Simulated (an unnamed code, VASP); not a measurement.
## SiMo3: VASP beside the unnamed code

```xyz
8
Lattice="4.8513 0.0000 0.0000 0.0000 4.8513 0.0000 0.0000 0.0000 4.8513" Properties=species:S:1:pos:R:3 pbc="T T T"
Si    0.0000    0.0000    0.0000
Si    2.4257    2.4257    2.4257
Mo    1.2128    0.0000    2.4257
Mo    2.4257    3.6385    0.0000
Mo    3.6385    0.0000    2.4257
Mo    2.4257    1.2128    0.0000
Mo    0.0000    2.4257    3.6385
Mo    0.0000    2.4257    1.2128
```

Alike in both runs: functional r2SCAN; k mesh 7 × 7 × 7; occupations fermi-dirac, width 0.1 eV; no spin polarisation.

The unnamed code relaxed the structure, and its values are those at the end. VASP's run is a single point on that final structure, the one shown.

|  | VASP | unnamed code |
| --- | --- | --- |
| version | VASP 6.6.1 | unnamed code |
| potentials or method | VASP PAW PBE potentials, release 64 (Si, Mo_sv) | PAW plane waves |
| plane-wave cutoff (eV) | 520 | 500 |
| valence electrons in the cell | 92 | 92 |

VASP gave:

```
pressure (GPa) : 6.6
```

Task: Which values does the unnamed code return?

Result: Pressure (GPa): 5.6.

VASP's potentials were made for PBE, not for r2SCAN. The unnamed code's warnings: stress scf threshold loose.

Time and hardware:

- unnamed code: 22 s of wall time on 2 threads of an Arm Neoverse V2, started by `dft run input.yaml --threads 2 --pin off --max-ram 5632MiB --backend cpu --events-out ev --progress --plain --runs-dir out`.

Each run was timed once on a host shared with other jobs, which can slow it. The unnamed code's time covers its whole relaxation. The unnamed code was a development build.
